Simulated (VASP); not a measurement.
# MgS (P1) in VASP: single point with PBE

Aim: the single point of MgS with PBE.

All numbers are computed with VASP 6.6.1; they aren't measurements. Logs are shortened: lines on timing, memory, paths and dates and some standing lists are left out, and cuts for length are marked.

### Step 1. The cell of the first run

The typed cell holds 32 atoms: a = 9.058 Å, b = 9.058 Å, c = 9.058 Å, α = 109.47°, β = 109.47°, γ = 109.47°.

### Step 2. Single point, PBE

Contents of INCAR:

```
PREC = Accurate
ENCUT = 600
EDIFF = 1E-6
ISMEAR = 0
SIGMA = 0.02
LREAL = Auto
LASPH = T
NELM = 120
ALGO = Normal
ISIF = 2
LWAVE = F
LCHARG = F
GGA = PE
NBANDS = 86
GGA_COMPAT = F
```

Contents of KPOINTS:

```
Automatic mesh
0
Gamma
  2 2 2
  0.5 0.5 0.5
```

Contents of POSCAR:

```
MgS
1.0
    5.2297549304      5.2297549304      5.2297549304
   -5.2297549304      5.2297549304     -5.2297549304
   -5.2297549304     -5.2297549304      5.2297549304
Mg S
16 16
Direct
    0.4993242040      0.7489509272      0.7488944476
    0.4992403181      0.4987601201     -0.0012478371
    0.7494444380      0.4990942147      0.7490372766
    0.4993567056      0.2488275056      0.2488783771
    0.7494768876      0.2488831184     -0.0015127468
   -0.0006794384      0.2490631958      0.7488509733
    0.4993031082     -0.0012385255      0.4987848216
    0.7496945327     -0.0009095547      0.2491484812
   -0.0006729100     -0.0013768633     -0.0014754661
    0.2495721198     -0.0007856733      0.7491374406
    0.7494019285      0.7485683053      0.4988485741
   -0.0008474715      0.7488158304      0.2488838433
    0.2498019758      0.7487257166     -0.0013711643
   -0.0006360555      0.4986841238      0.4986613583
    0.2494550446      0.4991107681      0.2490242274
    0.2491308292      0.2482885820      0.4980993939
    0.4995588323     -0.0010685505     -0.0010810537
    0.4994719449      0.7488772133      0.2489069330
    0.7493090751      0.7488231921     -0.0011904243
    0.4993552315      0.4988731704      0.4988227333
    0.7493286784      0.4986808325      0.2486902914
   -0.0004880027      0.4989665670     -0.0011150139
    0.4992931877      0.2488277273      0.7486981633
    0.7492851494      0.2489239490      0.4988706057
   -0.0006718534      0.2487250577      0.2486731446
    0.2493288681      0.2488654009     -0.0011241463
    0.7493724130     -0.0011675405      0.7487809834
   -0.0007459230     -0.0012240383      0.4988913226
    0.2492557022     -0.0014294030      0.2486160387
   -0.0004918707      0.7487576190      0.7488252211
    0.2492996128      0.7488876688      0.4988966859
    0.2493596048      0.4985510194      0.7485624135
```

Potentials or basis: VASP PAW PBE potentials, release 64 (Mg, S).

Run with:

```sh
$ cat potpaw_PBE.64/Mg/POTCAR potpaw_PBE.64/S/POTCAR > POTCAR
$ mpirun -np 1 vasp_std > vasp.out
```

OUTCAR:

```text
PREC = Accurate
   ENCUT = 600
   EDIFF = 1E-6
   ISMEAR = 0
   LREAL = Auto
   LASPH = T
   NELM = 120
   ISIF = 2
   GGA = PE

 ion  position               nearest neighbor table
   1  0.499  0.749  0.749-  17 2.61  31 2.61  19 2.62  32 2.62  27 2.62  20 2.62
   2  0.499  0.499  0.999-  32 2.61  26 2.61  23 2.62  18 2.62  19 2.62  21 2.62
   3  0.749  0.499  0.749-  19 2.61  30 2.61  22 2.62  23 2.62  20 2.62  24 2.62
   4  0.499  0.249  0.249-  24 2.61  20 2.61  21 2.61  17 2.62  26 2.62  29 2.62
   5  0.749  0.249  0.998-  27 2.61  22 2.61  23 2.61  21 2.62  25 2.62  17 2.62
   6  0.999  0.249  0.749-  22 2.61  32 2.61  24 2.61  27 2.62  28 2.62  26 2.62
[... 24 lines left out ...]
  31  0.249  0.749  0.499-  15 2.61  14 2.61   1 2.61   7 2.61  12 2.62  10 2.62
  32  0.249  0.499  0.749-  13 2.61   6 2.61   2 2.61  14 2.62   1 2.62  16 2.62

  LATTYP: Found a body centered cubic cell.
 ALAT       =    10.4595098608

  Lattice vectors:

 A1 = (   5.2297549304,   5.2297549304,   5.2297549304)
 A2 = (  -5.2297549304,   5.2297549304,  -5.2297549304)
 A3 = (  -5.2297549304,  -5.2297549304,   5.2297549304)

Analysis of symmetry for initial positions (statically):
=====================================================================
 Subroutine PRICEL returns:
 Original cell was already a primitive cell.

 Routine SETGRP: Setting up the symmetry group for a
 body centered cubic supercell.

 Subroutine GETGRP returns: Found  1 space group operations
 (whereof  1 operations were pure point group operations)
 out of a pool of 48 trial point group operations.

The static configuration has the point symmetry C_1 .

Analysis of symmetry for dynamics (positions and initial velocities):
=====================================================================
 Subroutine PRICEL returns:
 Original cell was already a primitive cell.

 Routine SETGRP: Setting up the symmetry group for a
 body centered cubic supercell.

 Subroutine GETGRP returns: Found  1 space group operations
 (whereof  1 operations were pure point group operations)
 out of a pool of 48 trial point group operations.

The dynamic configuration has the point symmetry C_1 .

 Subroutine INISYM returns: Found  1 space group operations
 (whereof  1 operations are pure point group operations),
 and found     1 'primitive' translations

----------------------------------------------------------------------------------------
[... 137 lines left out ...]
   NFREE  =      0    steps in history (QN), initial steepest desc. (CG)
   ISIF   =      2    stress and relaxation
   ISYM   =      2    0-nonsym 1-usesym 2-fastsym
   POTIM  = 0.5000    time-step for ionic-motion
   TEBEG  =    0.0;   TEEND  =   0.0 temperature during run
   PSTRESS=    0.0 pullay stress
   NELECT =     128.0000    total number of electrons
   NUPDOWN=      -1.0000    fix difference up-down
   EMIN   =  10.00;   EMAX   =-10.00  energy-range for DOS
   EFERMI =   0.00;   METHOD = LEGACY
   ISMEAR =     0;   SIGMA  =   0.02  broadening in eV -4-tet -1-fermi 0-gaus
   EFERMI_NEDOS =   21; number of points for ismear=-14 and -15
   IALGO  =     38    algorithm
   IMIX   =      4    mixing-type and parameters
     AMIX     =   0.40;   BMIX     =  1.00
     AMIX_MAG =   1.60;   BMIX_MAG =  1.00
  volume/ion in A,a.u.               =      17.88       120.66
  Fermi-wavevector in a.u.,A,eV,Ry     =   0.993826  1.878058 13.438327  0.987689
  Thomas-Fermi vector in A             =   2.125734
   LORBIT       =      0    0 simple, 1 ext, 2 COOP (PROOUT), +10 PAW based schemes
   GGA     = PE    functional components
   LHFCALC =     F    Hartree Fock is set to
   AEXX    =    0.0000 exact exchange contribution
   IVDW    =     0    specifies the selected vdW correction
   LEPSILON=     F    determine dielectric tensor
   LRPA    =     F    only Hartree local field effects (RPA)
 non-spin polarized calculation
 Gauss-broadening in eV      SIGMA  =   0.02
  energy-cutoff  :      600.00
  volume of cell :      572.14
 maximum number of plane-waves:     19116
   NGX = 37   NGY = 37   NGZ = 37

 number of electron     128.0000015 magnetization

 Free energy of the ion-electron system (eV)
  ---------------------------------------------------
  ext. energy  EPLUGINS =         0.00000000
  ---------------------------------------------------
  free energy    TOTEN  =      -136.06867437 eV

  energy without entropy =     -136.06867437  energy(sigma->0) =     -136.06867437

 E-fermi :   3.4278     XC(G=0):  -9.6257

 val. band max:        3.2791241242   @ k =   0.2500   0.2500   0.2500
 cond. band min:       6.9685650942   @ k =   0.2500  -0.2500   0.2500
 fundamental gap:      3.6894409700
 Fermi energy:         3.4277897250

 k-point     1 :       0.2500    0.2500    0.2500
  band No.  band energies     occupation
      1      -8.4464      2.00000
      2      -8.4463      2.00000
      3      -8.4461      2.00000
      4      -8.4460      2.00000
      5      -7.5650      2.00000
      6      -7.5649      2.00000
[... 305 lines left out ...]
     75       8.9050      0.00000
     76       8.9060      0.00000
 [bands above 76 left out]

------------------------ aborting loop because EDIFF is reached ----------------------------------------

  FORCE on cell =-STRESS in cart. coord.  units (eV):
  Direction    XX          YY          ZZ          XY          YZ          ZX
  --------------------------------------------------------------------------------------
  -------------------------------------------------------------------------------------
  Total       -0.9485308     -0.9595050     -0.9586468     -0.0013585      0.0010934     -0.0010814
  in kB       -2.6561831     -2.6869144     -2.6845111     -0.0038042      0.0030619     -0.0030283
  external PRESSURE =      -2.6758695 kB  Pullay stress =       0.0000000 kB

 VOLUME and BASIS-vectors are now :
 -----------------------------------------------------------------------------
  energy-cutoff  :      600.00
  volume of cell :      572.14
      direct lattice vectors                 reciprocal lattice vectors
     5.229754930  5.229754930  5.229754930     0.000000000  0.095606774  0.095606774
    -5.229754930  5.229754930 -5.229754930    -0.095606774  0.095606774  0.000000000
    -5.229754930 -5.229754930  5.229754930    -0.095606774  0.000000000  0.095606774

 POSITION                                       TOTAL-FORCE (eV/Angst)
 -----------------------------------------------------------------------------------
     -5.22202      2.61164      2.61105         0.003513     -0.000253      0.001037
     -5.22072     -0.00393      5.22574         0.000601      0.001877      0.001822
     -2.60801      2.61227      5.22655         0.004686     -0.001166     -0.000514
      0.00863      2.61125      2.61178         0.000636      0.000304     -0.001723
     -2.60386     -0.00067      7.83983        -0.004730     -0.006309      0.004152
      0.00736      2.61243      7.83997         0.004467     -0.002536      0.003690
[... 24 lines left out ...]
     -5.22183      2.61117     -0.00362         0.001038      0.001456      0.000227
     -5.21801     -0.00341      2.61159        -0.005680      0.001329     -0.001407
 -----------------------------------------------------------------------------------
    total drift:                               -0.032033      0.012127      0.012189

  FREE ENERGIE OF THE ION-ELECTRON SYSTEM (eV)
  ---------------------------------------------------
  free  energy   TOTEN  =      -136.0686743716 eV

  energy  without entropy=     -136.0686743716  energy(sigma->0) =     -136.06867437
```

stdout:

```text
POSCAR found type information on POSCAR MgS
 POSCAR found :  2 types and      32 ions
 scaLAPACK will be used
 LDA part: xc-table for (Slater+PW92), standard interpolation
 POSCAR, INCAR and KPOINTS ok, starting setup
 FFT: planning ... GRIDC
 FFT: planning ... GRID_SOFT
 FFT: planning ... GRID
 WAVECAR not read
 entering main loop
```

It took 13 min on 1 thread of Intel Xeon 8259CL, shared host; peak memory 0.79 GiB.

What came out:

```
Free energy            : -136.0687 eV
Pressure               : -0.3 GPa
Largest force          : 0.014 eV/Å
Band gap on the k mesh : 3.69 eV
```

Forces on the atoms (eV/Å):
```
Mg   0.004  0.000  0.001
Mg   0.001  0.002  0.002
Mg   0.005 -0.001 -0.001
Mg   0.001  0.000 -0.002
Mg  -0.005 -0.006  0.004
Mg   0.004 -0.003  0.004
Mg   0.000  0.001  0.000
Mg   0.002 -0.004 -0.006
Mg  -0.006 -0.001  0.002
Mg   0.006 -0.004 -0.001
Mg  -0.002  0.004 -0.004
Mg   0.004  0.004  0.002
Mg  -0.008 -0.007 -0.004
Mg  -0.003  0.000  0.000
Mg   0.004 -0.002  0.000
Mg  -0.012  0.001  0.007
S    0.000 -0.001 -0.003
S    0.004  0.001 -0.002
S   -0.002  0.000  0.000
S    0.001 -0.001  0.001
S    0.000  0.000 -0.001
S    0.001 -0.001 -0.001
S    0.001  0.001  0.002
S    0.002  0.001  0.002
S   -0.001  0.003  0.000
S    0.000  0.001  0.000
S    0.004  0.000  0.000
S    0.002  0.005  0.001
S   -0.001  0.003  0.001
S   -0.001  0.000 -0.003
S    0.001  0.001  0.000
S   -0.006  0.001 -0.001
```

Caveat: a shifted mesh leaves out Γ, where band edges can lie. A k mesh can miss the band edges.
